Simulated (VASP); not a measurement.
# Nb3Ag (Pm-3m) in VASP: relaxation of cell and atoms with PBE

Aim: the relaxation of cell and atoms of Nb3Ag with PBE.

Everything below comes from runs of VASP 6.6.1. Logs are shortened: lines on timing, memory, paths and dates and some standing lists are left out, and cuts for length are marked.

## Step 1: The cell of the first run

Symmetry: Pm-3m, No. 221, cubic system. The conventional cell has a = 4.149 Å, b = 4.149 Å, c = 4.149 Å, α = 90.00°, β = 90.00°, γ = 90.00°. Nb (site symmetry 4/mmm) has 8 Nb at 2.93 Å and 4 Ag at 2.93 Å within 3.9 Å. Within 3.9 Å of Ag (site symmetry m-3m) lie 12 Nb at 2.93 Å.

## Step 2: Relaxation of cell and atoms, PBE

Contents of INCAR:

```
SYSTEM = Nb3Ag
PREC = Accurate
ENCUT = 500
EDIFF = 1E-7
ISMEAR = 0
SIGMA = 0.1
LREAL = .False.
LASPH = .True.
NELM = 120
ALGO = Normal
ISIF = 3
LWAVE = .False.
LCHARG = .False.
GGA = PE
IBRION = 2
NSW = 100
EDIFFG = -0.01
GGA_COMPAT = .False.
NELMIN = 4
```

Contents of KPOINTS:

```
regular mesh
0
Gamma
  12 12 12
  0 0 0
```

Contents of POSCAR:

```
Nb3Ag
1.0
    4.1493743298      0.0000000000      0.0000000000
    0.0000000000      4.1493743298      0.0000000000
    0.0000000000      0.0000000000      4.1493743298
Nb Ag
3 1
Direct
    0.5000000000      0.5000000000      0.0000000000
    0.5000000000      0.0000000000      0.5000000000
    0.0000000000      0.5000000000      0.5000000000
    0.0000000000      0.0000000000      0.0000000000
```

Potentials or basis: VASP PAW PBE potentials, release 64 (Nb_sv, Ag).

Run with:

```
$ cat potpaw_PBE.64/Nb_sv/POTCAR potpaw_PBE.64/Ag/POTCAR > POTCAR
$ mpirun -np 1 vasp_std > vasp.out
```

OUTCAR:

```text
SYSTEM = Nb3Ag
   PREC = Accurate
   ENCUT = 500
   EDIFF = 1E-7
   ISMEAR = 0
   LREAL = .False.
   LASPH = .True.
   NELM = 120
   ISIF = 3
   GGA = PE
   IBRION = 2
   NSW = 100
   EDIFFG = -0.01
   NELMIN = 4

 ion  position               nearest neighbor table
   1  0.500  0.500  0.000-   2 2.93   3 2.93   4 2.93   2 2.93   3 2.93   2 2.93   4 2.93   2 2.93
                             3 2.93   4 2.93   3 2.93   4 2.93
   2  0.500  0.000  0.500-   1 2.93   3 2.93   4 2.93   1 2.93   4 2.93   1 2.93   3 2.93   1 2.93
                             3 2.93   4 2.93   4 2.93   3 2.93
   3  0.000  0.500  0.500-   1 2.93   2 2.93   4 2.93   1 2.93   4 2.93   2 2.93   4 2.93   4 2.93
                             1 2.93   2 2.93   1 2.93   2 2.93
   4  0.000  0.000  0.000-   1 2.93   2 2.93   3 2.93   2 2.93   3 2.93   1 2.93   3 2.93   3 2.93
                             1 2.93   2 2.93   2 2.93   1 2.93

  LATTYP: Found a simple cubic cell.
 ALAT       =     4.1493743298

  Lattice vectors:

 A1 = (   4.1493743298,   0.0000000000,   0.0000000000)
 A2 = (   0.0000000000,   4.1493743298,   0.0000000000)
 A3 = (   0.0000000000,   0.0000000000,   4.1493743298)

Analysis of symmetry for initial positions (statically):
=====================================================================
 Subroutine PRICEL returns:
 Original cell was already a primitive cell.

 Routine SETGRP: Setting up the symmetry group for a
 simple cubic supercell.

 Subroutine GETGRP returns: Found 48 space group operations
 (whereof 48 operations were pure point group operations)
 out of a pool of 48 trial point group operations.

The static configuration has the point symmetry O_h .

Analysis of symmetry for dynamics (positions and initial velocities):
=====================================================================
 Subroutine PRICEL returns:
 Original cell was already a primitive cell.

 Routine SETGRP: Setting up the symmetry group for a
 simple cubic supercell.

 Subroutine GETGRP returns: Found 48 space group operations
 (whereof 48 operations were pure point group operations)
 out of a pool of 48 trial point group operations.

The dynamic configuration has the point symmetry O_h .

 Subroutine INISYM returns: Found 48 space group operations
 (whereof 48 operations are pure point group operations),
 and found     1 'primitive' translations

----------------------------------------------------------------------------------------

                                     Primitive cell

  volume of cell :      71.4411

  direct lattice vectors                    reciprocal lattice vectors
     4.149374330  0.000000000  0.000000000     0.241000190  0.000000000  0.000000000
     0.000000000  4.149374330  0.000000000     0.000000000  0.241000190  0.000000000
     0.000000000  0.000000000  4.149374330     0.000000000  0.000000000  0.241000190

  length of vectors
     4.149374330  4.149374330  4.149374330     0.241000190  0.241000190  0.241000190

  position of ions in fractional coordinates (direct lattice)
     0.500000000  0.500000000  0.000000000
     0.500000000  0.000000000  0.500000000
     0.000000000  0.500000000  0.500000000
     0.000000000  0.000000000  0.000000000

  ion indices of the primitive-cell ions
   primitive index   ion index
                 1           1
                 2           2
                 3           3
                 4           4

----------------------------------------------------------------------------------------

 KPOINTS: regular mesh

Automatic generation of k-mesh.
 Grid dimensions read from file:
 generate k-points for:   12   12   12

 Generating k-lattice:

  Cartesian coordinates                     Fractional coordinates (reciprocal lattice)
     0.020083349  0.000000000  0.000000000     0.083333333  0.000000000  0.000000000
     0.000000000  0.020083349  0.000000000     0.000000000  0.083333333  0.000000000
     0.000000000  0.000000000  0.020083349     0.000000000  0.000000000  0.083333333

  Length of vectors
     0.020083349  0.020083349  0.020083349

  Shift w.r.t. Gamma in fractional coordinates (k-lattice)
     0.000000000  0.000000000  0.000000000

 Subroutine IBZKPT returns following result:
 ===========================================

 Found     84 irreducible k-points:

 Following reciprocal coordinates:
            Coordinates               Weight
  0.000000  0.000000  0.000000      1.000000
  0.083333  0.000000  0.000000      6.000000
  0.166667  0.000000  0.000000      6.000000
  0.250000  0.000000  0.000000      6.000000
  0.333333  0.000000  0.000000      6.000000
  0.416667  0.000000  0.000000      6.000000
[... 16 lines left out ...]
  0.333333  0.333333  0.000000     12.000000
  0.416667  0.333333  0.000000     24.000000
 [... further k-points ...]
   k-points           NKPTS =     84   k-points in BZ     NKDIM =     84   number of bands    NBANDS=     30
   number of dos      NEDOS =    301   number of ions     NIONS =      4
   total plane-waves  NPLWV =  27000
   dimension x,y,z NGX =    30 NGY =   30 NGZ =   30
   dimension x,y,z NGXF=    60 NGYF=   60 NGZF=   60
   ions per type =               3   1
   NGX,Y,Z   is equivalent  to a cutoff of  12.02, 12.02, 12.02 a.u.
   NGXF,Y,Z  is equivalent  to a cutoff of  24.04, 24.04, 24.04 a.u.
 SYSTEM =  Nb3Ag
   PREC   = accura    normal or accurate (medium, high low for compatibility)
   ISTART =      0    job   : 0-new  1-cont  2-samecut
   ICHARG =      2    charge: 1-file 2-atom 10-const
   ISPIN  =      1    spin polarized calculation?
   LNONCOLLINEAR =      F non collinear calculations
   LSORBIT =      F    spin-orbit coupling
   LASPH  =      T    aspherical Exc in radial PAW
   ENCUT  =  500.0 eV  36.75 Ry    6.06 a.u.   7.57  7.57  7.57*2*pi/ulx,y,z
   NELM   =    120;   NELMIN=  4; NELMDL= -5     # of ELM steps
   EDIFF  = 0.1E-06   stopping-criterion for ELM
   LREAL  =      F    real-space projection
   EDIFFG = -.1E-01   stopping-criterion for IOM
   NSW    =    100    number of steps for IOM
   IBRION =      2    ionic relax: 0-MD 1-quasi-New 2-CG
   NFREE  =      1    steps in history (QN), initial steepest desc. (CG)
   ISIF   =      3    stress and relaxation
   ISYM   =      2    0-nonsym 1-usesym 2-fastsym
   POTIM  = 0.5000    time-step for ionic-motion
   TEBEG  =    0.0;   TEEND  =   0.0 temperature during run
   PSTRESS=    0.0 pullay stress
   NELECT =      50.0000    total number of electrons
   NUPDOWN=      -1.0000    fix difference up-down
   EMIN   =  10.00;   EMAX   =-10.00  energy-range for DOS
   EFERMI =   0.00;   METHOD = LEGACY
   ISMEAR =     0;   SIGMA  =   0.10  broadening in eV -4-tet -1-fermi 0-gaus
   EFERMI_NEDOS =   21; number of points for ismear=-14 and -15
   IALGO  =     38    algorithm
   IMIX   =      4    mixing-type and parameters
     AMIX     =   0.40;   BMIX     =  1.00
     AMIX_MAG =   1.60;   BMIX_MAG =  1.00
  volume/ion in A,a.u.               =      17.86       120.53
  Fermi-wavevector in a.u.,A,eV,Ry     =   1.453502  2.746720 28.744583  2.112667
  Thomas-Fermi vector in A             =   2.570761
   LORBIT       =      0    0 simple, 1 ext, 2 COOP (PROOUT), +10 PAW based schemes
   GGA     = PE    functional components
   LHFCALC =     F    Hartree Fock is set to
   AEXX    =    0.0000 exact exchange contribution
   IVDW    =     0    specifies the selected vdW correction
   LEPSILON=     F    determine dielectric tensor
   LRPA    =     F    only Hartree local field effects (RPA)
 conjugate gradient relaxation of ions
 non-spin polarized calculation
 Gauss-broadening in eV      SIGMA  =   0.10
  energy-cutoff  :      500.00
  volume of cell :       71.44
 maximum number of plane-waves:      1856
   NGX = 15   NGY = 15   NGZ = 15

--------------------------------------- Ionic step        1  -------------------------------------------

 number of electron      50.0000009 magnetization

 Free energy of the ion-electron system (eV)
  ---------------------------------------------------
  ext. energy  EPLUGINS =         0.00000000
  ---------------------------------------------------
  free energy    TOTEN  =       -32.37101775 eV

  energy without entropy =      -32.34255360  energy(sigma->0) =      -32.35678567

------------------------ aborting loop because EDIFF is reached ----------------------------------------

  FORCE on cell =-STRESS in cart. coord.  units (eV):
  Direction    XX          YY          ZZ          XY          YZ          ZX
  --------------------------------------------------------------------------------------
  -------------------------------------------------------------------------------------
  Total        0.2022808      0.2022808      0.2022808     -0.0000000     -0.0000000      0.0000000
  in kB        4.5364642      4.5364642      4.5364642     -0.0000000     -0.0000000      0.0000000
  external PRESSURE =       4.5364642 kB  Pullay stress =       0.0000000 kB
[... 61 lines left out ...]
  energy  without entropy=      -32.3418332483  energy(sigma->0) =      -32.35619417

--------------------------------------- Ionic step        3  -------------------------------------------

 number of electron      50.0000009 magnetization

 Free energy of the ion-electron system (eV)
  ---------------------------------------------------
  ext. energy  EPLUGINS =         0.00000000
  ---------------------------------------------------
  free energy    TOTEN  =       -32.37129516 eV

  energy without entropy =      -32.34273396  energy(sigma->0) =      -32.35701456

 E-fermi :  10.6883     XC(G=0): -12.4191

 val. band max:       10.6824767150   @ k =   0.5000   0.1667   0.0833
 cond. band min:      10.6901401386   @ k =   0.5000   0.1667   0.0000
 fundamental gap:      0.0076634236
 Fermi energy:        10.6882695997

 k-point     1 :       0.0000    0.0000    0.0000
  band No.  band energies     occupation
      1     -44.0472      2.00000
      2     -43.8167      2.00000
      3     -43.8167      2.00000
      4     -20.4512      2.00000
      5     -20.4512      2.00000
      6     -20.4512      2.00000
[... 781 lines left out ...]
     29      12.2676      0.00000
     30      12.7258      0.00000

 [... further k-points ...]
[... 5 lines left out ...]
  --------------------------------------------------------------------------------------
  -------------------------------------------------------------------------------------
  Total        0.0023031      0.0023031      0.0023031      0.0000000     -0.0000000      0.0000000
  in kB        0.0515073      0.0515073      0.0515073      0.0000000     -0.0000000      0.0000000
  external PRESSURE =       0.0515073 kB  Pullay stress =       0.0000000 kB
[... 19 lines left out ...]
  FREE ENERGIE OF THE ION-ELECTRON SYSTEM (eV)
  ---------------------------------------------------
  free  energy   TOTEN  =       -32.3712951630 eV

  energy  without entropy=      -32.3427339608  energy(sigma->0) =      -32.35701456

 reached required accuracy - stopping structural energy minimisation
```

Wall time 4.7 min (1 thread of Intel Xeon Platinum 8488C (Sapphire Rapids), shared host); peak memory 0.28 GiB.

What came out:

```
Free energy                            : -32.3713 eV
Relaxed volume                         : 17.91 Å³/atom
Relaxed cell                           : a = 4.153 Å, b = 4.153 Å, c = 4.153 Å, α = 90.00°, β = 90.00°, γ = 90.00°
Space group after relaxing (to 0.05 Å) : Pm-3m (No. 221)
Energy gained by relaxing              : 0.1 meV/atom
Ionic steps                            : 3
Pressure after relaxing                : 0.0 GPa
Band gap on the k mesh                 : zero (band 25 reaches 13.23 eV, above the bottom of band 26 at 10.36 eV)
```

The path:
```
step  energy change (eV)  largest force (eV/Å)  pressure (GPa)  volume (Å³)
   1              0.0000                0.0000            0.45        71.44
   2              0.0005                0.0000           -0.72        71.97
   3             -0.0003                0.0000            0.01        71.64
```

Final structure:
```xyz
4
Lattice="4.1532 0.0000 0.0000 0.0000 4.1532 0.0000 0.0000 0.0000 4.1532" Properties=species:S:1:pos:R:3 pbc="T T T"
Nb    2.0766    2.0766    0.0000
Nb    2.0766    0.0000    2.0766
Nb    0.0000    2.0766    2.0766
Ag    0.0000    0.0000    0.0000
```

Levels at points of the mesh, in eV from the Fermi level:
| k point | band 22 | band 23 | band 24 | band 25 | band 26 | band 27 | band 28 | band 29 |
| --- | --- | --- | --- | --- | --- | --- | --- | --- |
| (0.00, 0.00, 0.00) | -1.73 | -0.83 | -0.83 | 2.54 | 2.54 | 2.54 | 3.02 | 3.02 |
| (0.50, 0.00, 0.00) | -1.43 | -1.43 | 0.38 | 0.38 | 0.40 | 0.69 | 1.33 | 1.98 |
| (0.50, 0.50, 0.00) | -1.39 | -1.11 | -1.07 | -1.07 | 0.60 | 0.60 | 1.41 | 1.41 |
| (0.50, 0.50, 0.50) | -0.04 | -0.04 | -0.04 | 0.72 | 0.72 | 0.72 | 1.70 | 2.30 |
